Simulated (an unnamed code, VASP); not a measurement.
# One calculation of K2S, two programs

```
K S
1.0
     0.00000    3.70694    3.70694
     3.70694    0.00000    3.70694
     3.70694    3.70694    0.00000
K S
2 1
Direct
  0.25000 0.25000 0.25000
  0.75000 0.75000 0.75000
  0.00000 0.00000 0.00000
```

Alike in both runs: task single point; functional PBE; k mesh 6 × 6 × 6; occupations fermi-dirac, width 0.05 eV; no spin polarisation.

```csv
,VASP,unnamed code
version,VASP 6.6.1,unnamed code
potentials or method,"VASP PAW PBE potentials, release 64 (K_sv, S), cutoff 500 eV","all-electron LAPW, scalar-relativistic"
```

```tsv
	VASP	unnamed code	unnamed code less VASP
gap on the k mesh at the Fermi level (eV)	2.37	2.37	+0.001
least direct gap on the mesh (eV)	2.56	2.56	+0.002
pressure (GPa)	0.4	0.4	-0.03
```

The unnamed code ran all-electron here, and VASP with PAW potentials.

Cost of the runs:

|  | VASP | unnamed code |
| --- | --- | --- |
| wall time | not given | 1.9 s |
| run on | 1 core | 2 threads |
| processor | Intel Xeon 6975P-C (Granite Rapids) | Arm Neoverse V2 |
| launch command | `mpirun -np 1 vasp_std > vasp.out` | `dft run input.yaml --threads 2 --pin off --max-ram 6144MiB --backend cpu --events-out ev --progress --plain --runs-dir out` |

Each run was timed once on a shared host, so it is rough. A time includes anything else that the run computed. The unnamed code was a development build. These times show the scale of the cost.
